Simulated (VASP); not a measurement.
# SnO in VASP: single point with PBE+D3(BJ)

Aim: the single point of SnO with PBE+D3(BJ).

All numbers are computed with VASP 6.6.1; they aren't measurements. Logs are shortened: lines on timing, memory, paths and dates and some standing lists are left out, and cuts for length are marked.

### Step 1. The cell of the first run

The cell holds a slab with vacuum, 8 atoms: a = 3.936 Å, b = 3.377 Å, c = 22.828 Å, α = 90.00°, β = 90.00°, γ = 90.00°.

### Step 2. Single point, PBE+D3(BJ) (layers slid over each other)

INCAR reads:

```
SYSTEM = SnO
PREC = Accurate
ENCUT = 520
EDIFF = 1E-6
ISMEAR = 0
SIGMA = 0.05
LREAL = .False.
LASPH = .True.
NELM = 120
ALGO = Normal
ISIF = 2
LWAVE = .False.
LCHARG = .False.
LDIPOL = .True.
IDIPOL = 3
DIPOL = 0.5 0.5 0.401
GGA = PE
IVDW = 12
NBANDS = 50
GGA_COMPAT = .False.
NELMDL = -8
```

KPOINTS reads:

```
Automatic mesh
0
Gamma
  7 8 1
  0 0 0
```

POSCAR reads:

```
SnO
1.0
    3.9358612983      0.0000000000      0.0000000000
    0.0000000000      3.3769312953      0.0000000000
    0.0000000000      0.0000000000     22.8281655400
Sn O
4 4
Direct
    0.1287870307      0.2500000000      0.3138264771
    0.6287870307      0.7500000000      0.1971249066
    0.1287870307     -0.2500000000      0.6057501868
    0.6287870307      0.2500000000      0.4890486163
    0.4312129693      0.7500000000      0.2846494643
   -0.0687870307      0.2500000000      0.2263019194
    0.4312129693      0.2500000000      0.5765731740
   -0.0687870307     -0.2500000000      0.5182256291
```

Potentials or basis: VASP PAW PBE potentials, release 64 (Sn_d, O).

On the command line:

```sh
$ cat potpaw_PBE.64/Sn_d/POTCAR potpaw_PBE.64/O/POTCAR > POTCAR
$ mpirun -np 1 vasp_std > vasp.out
```

OUTCAR:

```text
SYSTEM = SnO
   PREC = Accurate
   ENCUT = 520
   EDIFF = 1E-6
   ISMEAR = 0
   LREAL = .False.
   LASPH = .True.
   NELM = 120
   ISIF = 2
   GGA = PE
   IVDW = 12
   NELMDL = -8
 IVDW          = 12

 ion  position               nearest neighbor table
   1  0.129  0.250  0.314-   6 2.14   5 2.17   5 2.17   2 3.72   2 3.72   2 3.72   2 3.72
   2  0.629  0.750  0.197-   5 2.14   6 2.17   6 2.17   1 3.72   1 3.72   1 3.72   1 3.72
   3  0.129  0.750  0.606-   8 2.14   7 2.17   7 2.17   4 3.72   4 3.72   4 3.72   4 3.72
   4  0.629  0.250  0.489-   7 2.14   8 2.17   8 2.17   3 3.72   3 3.72   3 3.72   3 3.72
   5  0.431  0.750  0.285-   2 2.14   1 2.17   1 2.17
   6  0.931  0.250  0.226-   1 2.14   2 2.17   2 2.17
   7  0.431  0.250  0.577-   4 2.14   3 2.17   3 2.17
   8  0.931  0.750  0.518-   3 2.14   4 2.17   4 2.17

  LATTYP: Found a simple orthorhombic cell.
 ALAT       =     3.3769312953
 B/A-ratio  =     1.1655141767
 C/A-ratio  =     6.7600325691

  Lattice vectors:

 A1 = (   0.0000000000,  -3.3769312953,   0.0000000000)
 A2 = (   3.9358612983,   0.0000000000,   0.0000000000)
 A3 = (   0.0000000000,   0.0000000000,  22.8281655400)

Analysis of symmetry for initial positions (statically):
=====================================================================
 Subroutine PRICEL returns:
 Original cell was already a primitive cell.

 Routine SETGRP: Setting up the symmetry group for a
 simple orthorhombic supercell.

 Subroutine GETGRP returns: Found  4 space group operations
 (whereof  1 operations were pure point group operations)
 out of a pool of  8 trial point group operations.

The static configuration has the point symmetry C_1 .
 The point group associated with its full space group is C_2v.

Analysis of symmetry for dynamics (positions and initial velocities):
=====================================================================
 Subroutine PRICEL returns:
 Original cell was already a primitive cell.

 Routine SETGRP: Setting up the symmetry group for a
 simple orthorhombic supercell.

 Subroutine GETGRP returns: Found  4 space group operations
 (whereof  1 operations were pure point group operations)
 out of a pool of  8 trial point group operations.

The dynamic configuration has the point symmetry C_1 .
 The point group associated with its full space group is C_2v.

 Subroutine INISYM returns: Found  4 space group operations
 (whereof  1 operations are pure point group operations),
 and found     1 'primitive' translations

----------------------------------------------------------------------------------------

                                     Primitive cell

  volume of cell :     303.4122

  direct lattice vectors                    reciprocal lattice vectors
     3.935861298  0.000000000  0.000000000     0.254073994  0.000000000  0.000000000
     0.000000000  3.376931295  0.000000000     0.000000000  0.296126842  0.000000000
     0.000000000  0.000000000 22.828165540     0.000000000  0.000000000  0.043805535

  length of vectors
     3.935861298  3.376931295 22.828165540     0.254073994  0.296126842  0.043805535

  position of ions in fractional coordinates (direct lattice)
     0.128787031  0.250000000  0.313826477
     0.628787031  0.750000000  0.197124907
     0.128787031  0.750000000  0.605750187
     0.628787031  0.250000000  0.489048616
     0.431212969  0.750000000  0.284649464
     0.931212969  0.250000000  0.226301919
     0.431212969  0.250000000  0.576573174
     0.931212969  0.750000000  0.518225629

  ion indices of the primitive-cell ions
   primitive index   ion index
                 1           1
                 2           2
                 3           3
                 4           4
                 5           5
                 6           6
                 7           7
                 8           8

----------------------------------------------------------------------------------------

 KPOINTS: Automatic mesh

Automatic generation of k-mesh.
 Grid dimensions read from file:
 generate k-points for:    7    8    1

 Generating k-lattice:

  Cartesian coordinates                     Fractional coordinates (reciprocal lattice)
     0.036296285  0.000000000  0.000000000     0.142857143  0.000000000  0.000000000
     0.000000000  0.037015855  0.000000000     0.000000000  0.125000000  0.000000000
     0.000000000  0.000000000  0.043805535     0.000000000  0.000000000  1.000000000

  Length of vectors
     0.036296285  0.037015855  0.043805535

  Shift w.r.t. Gamma in fractional coordinates (k-lattice)
     0.000000000  0.000000000  0.000000000

 Subroutine IBZKPT returns following result:
 ===========================================

 Found     20 irreducible k-points:

 Following reciprocal coordinates:
            Coordinates               Weight
  0.000000  0.000000  0.000000      1.000000
  0.142857  0.000000  0.000000      2.000000
  0.285714  0.000000  0.000000      2.000000
  0.428571  0.000000  0.000000      2.000000
  0.000000  0.125000  0.000000      2.000000
  0.142857  0.125000  0.000000      4.000000
[... 12 lines left out ...]
  0.285714  0.500000  0.000000      2.000000
  0.428571  0.500000  0.000000      2.000000
   k-points           NKPTS =     20   k-points in BZ     NKDIM =     20   number of bands    NBANDS=     50
   number of dos      NEDOS =    301   number of ions     NIONS =      8
   total plane-waves  NPLWV = 151200
   dimension x,y,z NGX =    30 NGY =   28 NGZ =  180
   dimension x,y,z NGXF=    60 NGYF=   56 NGZF=  360
   ions per type =               4   4
   NGX,Y,Z   is equivalent  to a cutoff of  12.67, 13.78, 13.11 a.u.
   NGXF,Y,Z  is equivalent  to a cutoff of  25.34, 27.57, 26.22 a.u.
 SYSTEM =  SnO
   PREC   = accura    normal or accurate (medium, high low for compatibility)
   ISTART =      0    job   : 0-new  1-cont  2-samecut
   ICHARG =      2    charge: 1-file 2-atom 10-const
   ISPIN  =      1    spin polarized calculation?
   LNONCOLLINEAR =      F non collinear calculations
   LSORBIT =      F    spin-orbit coupling
   LASPH  =      T    aspherical Exc in radial PAW
   ENCUT  =  520.0 eV  38.22 Ry    6.18 a.u.   7.32  6.28 42.45*2*pi/ulx,y,z
   NELM   =    120;   NELMIN=  2; NELMDL= -8     # of ELM steps
   EDIFF  = 0.1E-05   stopping-criterion for ELM
   LREAL  =      F    real-space projection
   EDIFFG = 0.1E-04   stopping-criterion for IOM
   NSW    =      0    number of steps for IOM
   IBRION =     -1    ionic relax: 0-MD 1-quasi-New 2-CG
   NFREE  =      0    steps in history (QN), initial steepest desc. (CG)
   ISIF   =      2    stress and relaxation
   ISYM   =      2    0-nonsym 1-usesym 2-fastsym
   POTIM  = 0.5000    time-step for ionic-motion
   TEBEG  =    0.0;   TEEND  =   0.0 temperature during run
   PSTRESS=    0.0 pullay stress
   NELECT =      80.0000    total number of electrons
   NUPDOWN=      -1.0000    fix difference up-down
   EMIN   =  10.00;   EMAX   =-10.00  energy-range for DOS
   EFERMI =   0.00;   METHOD = LEGACY
   ISMEAR =     0;   SIGMA  =   0.05  broadening in eV -4-tet -1-fermi 0-gaus
   EFERMI_NEDOS =   21; number of points for ismear=-14 and -15
   IALGO  =     38    algorithm
   IMIX   =      4    mixing-type and parameters
     AMIX     =   0.40;   BMIX     =  1.00
     AMIX_MAG =   1.60;   BMIX_MAG =  1.00
  volume/ion in A,a.u.               =      37.93       255.94
  Fermi-wavevector in a.u.,A,eV,Ry     =   1.049769  1.983776 14.993829  1.102015
  Thomas-Fermi vector in A             =   2.184745
   LORBIT       =      0    0 simple, 1 ext, 2 COOP (PROOUT), +10 PAW based schemes
   GGA     = PE    functional components
   LHFCALC =     F    Hartree Fock is set to
   AEXX    =    0.0000 exact exchange contribution
   IVDW    =    12    specifies the selected vdW correction
   LEPSILON=     F    determine dielectric tensor
   LRPA    =     F    only Hartree local field effects (RPA)
 non-spin polarized calculation
 Gauss-broadening in eV      SIGMA  =   0.05
  energy-cutoff  :      520.00
  volume of cell :      303.41
 maximum number of plane-waves:      8223
 NGX is ok and might be reduce to    30
   NGX = 15   NGY = 13   NGZ = 85

 dipolmoment           0.000000      0.000000      0.000019 electrons x Angstroem

 number of electron      80.0000018 magnetization

 dipolmoment           0.000000      0.000000     -0.000001 electrons x Angstroem

 Free energy of the ion-electron system (eV)
  ---------------------------------------------------
  ext. energy  EPLUGINS =         0.00000000
  ---------------------------------------------------
  free energy    TOTEN  =       -44.78411247 eV

  energy without entropy =      -44.78411247  energy(sigma->0) =      -44.78411247

 E-fermi :   0.1430     XC(G=0):  -5.5748

 val. band max:       -0.1037288736   @ k =   0.0000   0.5000   0.0000
 cond. band min:       2.0023053634   @ k =   0.0000   0.5000   0.0000
 fundamental gap:      2.1060342370
 Fermi energy:         0.1429865783

 k-point     1 :       0.0000    0.0000    0.0000
  band No.  band energies     occupation
      1     -20.8269      2.00000
      2     -20.8267      2.00000
      3     -20.5190      2.00000
      4     -20.5188      2.00000
      5     -20.4548      2.00000
      6     -20.4544      2.00000
[... 42 lines left out ...]
     49       5.8633      0.00000
     50       6.2087      0.00000

 k-point     2 :       0.1429    0.0000    0.0000
  band No.  band energies     occupation
      1     -20.8163      2.00000
      2     -20.8161      2.00000
      3     -20.5350      2.00000
      4     -20.5347      2.00000
      5     -20.4481      2.00000
      6     -20.4478      2.00000
[... 946 lines left out ...]
 k-point    20 :       0.4286    0.5000    0.0000
  band No.  band energies     occupation
      1     -20.8267      2.00000
      2     -20.8267      2.00000
      3     -20.8234      2.00000
      4     -20.8233      2.00000
      5     -20.4224      2.00000
      6     -20.4224      2.00000
[... 42 lines left out ...]
     49       6.9064      0.00000
     50       6.9659      0.00000

------------------------ aborting loop because EDIFF is reached ----------------------------------------

 vacuum level on the upper side and lower side of the slab       (xc-potential included)        -0.121        -0.120

 Edisp (eV)   -1.33633

 E8    (eV) :    -0.5937

  FORCE on cell =-STRESS in cart. coord.  units (eV):
  Direction    XX          YY          ZZ          XY          YZ          ZX
  --------------------------------------------------------------------------------------
  -------------------------------------------------------------------------------------
  Total       0.05867     0.01940    -0.16886     0.00000     0.00000     0.00000
  in kB       0.30982     0.10246    -0.89165     0.00000     0.00000     0.00000
  external pressure =       -0.16 kB  Pullay stress =        0.00 kB

 VOLUME and BASIS-vectors are now :
 -----------------------------------------------------------------------------
  energy-cutoff  :      520.00
  volume of cell :      303.41
      direct lattice vectors                 reciprocal lattice vectors
     3.935861298  0.000000000  0.000000000     0.254073994  0.000000000  0.000000000
     0.000000000  3.376931295  0.000000000     0.000000000  0.296126842  0.000000000
     0.000000000  0.000000000 22.828165540     0.000000000  0.000000000  0.043805535

 POSITION                                       TOTAL-FORCE (eV/Angst)
 -----------------------------------------------------------------------------------
      0.50689      0.84423      7.16408        -0.023325     -0.000000      0.168377
      2.47482      2.53270      4.50000        -0.026216     -0.000000     -0.071261
      0.50689      2.53270     13.82817        -0.026216      0.000000      0.071261
      2.47482      0.84423     11.16408        -0.023325     -0.000000     -0.168377
      1.69719      2.53270      6.49803         0.029690     -0.000000      0.030717
      3.66513      0.84423      5.16606         0.019850     -0.000000     -0.020023
      1.69719      0.84423     13.16211         0.019850     -0.000000      0.020023
      3.66513      2.53270     11.83014         0.029690     -0.000000     -0.030717
 -----------------------------------------------------------------------------------
    total drift:                               -0.001432      0.000000     -0.000039

  FREE ENERGIE OF THE ION-ELECTRON SYSTEM (eV)
  ---------------------------------------------------
  free  energy   TOTEN  =       -46.1204426765 eV

  energy  without entropy=      -46.1204426765  energy(sigma->0) =      -46.12044268

 vacuum level on the upper side and lower side of the slab         5.008         5.011
```

It took 16 min on 1 thread of Oxide Virtual Turin-like, shared host; peak memory 0.5 GiB.

What came out:

```
Free energy                : -46.1204 eV
Largest force              : 0.170 eV/Å
Band gap on the k mesh     : 2.11 eV
Dispersion energy per atom : -0.167 eV
```

Forces on the atoms (eV/Å):
```
Sn  -0.023  0.000  0.168
Sn  -0.026  0.000 -0.071
Sn  -0.026  0.000  0.071
Sn  -0.023  0.000 -0.168
O    0.030  0.000  0.031
O    0.020  0.000 -0.020
O    0.020  0.000  0.020
O    0.030  0.000 -0.031
```

Levels at points of the mesh, in eV from the valence-band top:
```csv
k point,band 36,band 37,band 38,band 39,band 40,band 41,band 42,band 43,band 44,band 45
"(0.00, 0.00, 0.00)",-2.18,-1.57,-1.50,-0.63,-0.15,3.24,3.45,3.51,4.33,4.82
"(0.00, 0.50, 0.00)",-2.14,-0.94,-0.46,-0.46,0.00,2.11,2.46,2.49,2.81,5.93
```

Caveat: the cell differs from its parent crystal (layers slid over each other); spin-orbit coupling is left out, which moves the levels of the heavy elements.
